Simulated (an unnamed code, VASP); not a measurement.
# MoS2 in VASP and in the unnamed code

```
Mo S
1.0
     3.17302    0.00000    0.00000
    -1.58651    2.74792    0.00000
     0.00000    0.00000   12.18718
Mo S
2 4
Direct
  0.33333 0.66667 0.25000
  0.66667 0.33333 0.75000
  0.66667 0.33333 0.37742
  0.66667 0.33333 0.12258
  0.33333 0.66667 0.87742
  0.33333 0.66667 0.62258
```

Change from the starting cell: uniaxial_z strain -2.0%.

Alike in both runs: task single point; functional r2SCAN; k mesh 12 × 12 × 2; no spin polarisation.

|  | VASP | unnamed code |
| --- | --- | --- |
| version | VASP 6.6.1 | unnamed code |
| potentials or method | VASP PAW PBE potentials, release 64 (Mo_sv, S) | plane waves, PAW |
| plane-wave cutoff (eV) | 520 | 500 |
| occupations | gaussian, width 0.01 eV | fixed |
| valence electrons in the cell | 52 | 52 |

The unnamed code gave:

```
gap on the k mesh at the Fermi level (eV)                     : 0.93
pressure (GPa)                                                : 1.8
traceless stress, the component that is largest in VASP (GPa) : 0.53
rms of the force components (eV/Å)                            : 0.024
```

Question: Estimate VASP's values.

Answer: gap on the k mesh at the Fermi level (eV): 0.95; pressure (GPa): 1.8; traceless stress, the component that is largest in VASP (GPa): 0.47; rms of the force components (eV/Å): 0.023.

VASP's potentials were made for PBE, not for r2SCAN. Atom by atom the forces differ by 0.002 eV/Å (rms over components).

Cost of the runs:

|  | VASP | unnamed code |
| --- | --- | --- |
| wall time | not given | 6.8 s |
| run on | 1 core | 2 threads |
| processor | AMD EPYC 7R13 | AMD EPYC 7R13 (Zen 3) |
| launch command | `mpirun -np 1 vasp_std > vasp.out` | `dft run input.yaml --threads 2 --pin off --max-ram 20275MiB --backend cpu --events-out ev --progress --plain --runs-dir out` |

Each run was timed once on a shared host, so it is rough. A run may also have computed things that aren't shown. The unnamed code was a development build.
